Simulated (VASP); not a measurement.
A run of VASP 6.6.1:

File INCAR:

```
ALGO     = Normal         # electronic algorithm
EDIFF    = 1E-6           # SCF threshold, eV
ENCUT    = 600            # plane-wave cutoff, eV
GGA_COMPAT= F            
ISIF     = 2              # what is computed and relaxed
ISMEAR   = 0              # smearing method
LASPH    = T              # aspherical terms in the spheres
LCHARG   = T              # write CHGCAR
LELF     = T              # ELF
LREAL    = F              # projectors in reciprocal space
LVHAR    = T            
LWAVE    = F              # write WAVECAR
NBANDS   = 15             # bands
NELM     = 120            # most SCF steps
PREC     = Accurate       # precision mode
SIGMA    = 0.1            # smearing width, eV
```

The input KPOINTS:

```
k-points
0
Gamma
  16 16 16
```

File POSCAR:

```
TiC
1.0
    0.0000000000      2.1303901220      2.1303901220
    2.1303901220      0.0000000000      2.1303901220
    2.1303901220      2.1303901220      0.0000000000
Ti C
1 1
Direct
    0.0000000000      0.0000000000      0.0000000000
    0.5000000000      0.5000000000      0.5000000000
```

Potentials or basis: VASP PAW LDA potentials, release 64 (Ti_sv, C).

Run with:

```sh
$ cat potpaw_LDA.64/Ti_sv/POTCAR potpaw_LDA.64/C/POTCAR > POTCAR
$ mpirun -np 1 vasp_std > vasp.out
```

Hardware: 1 thread of Intel Xeon 8481C, on a shared host.

Problem. Estimate the wall time of this run.

Solution. Wall time 47 s on 1 thread of Intel Xeon 8481C (shared host), peak memory 0.17 GiB. Counts: scf iterations 14, k points 145.
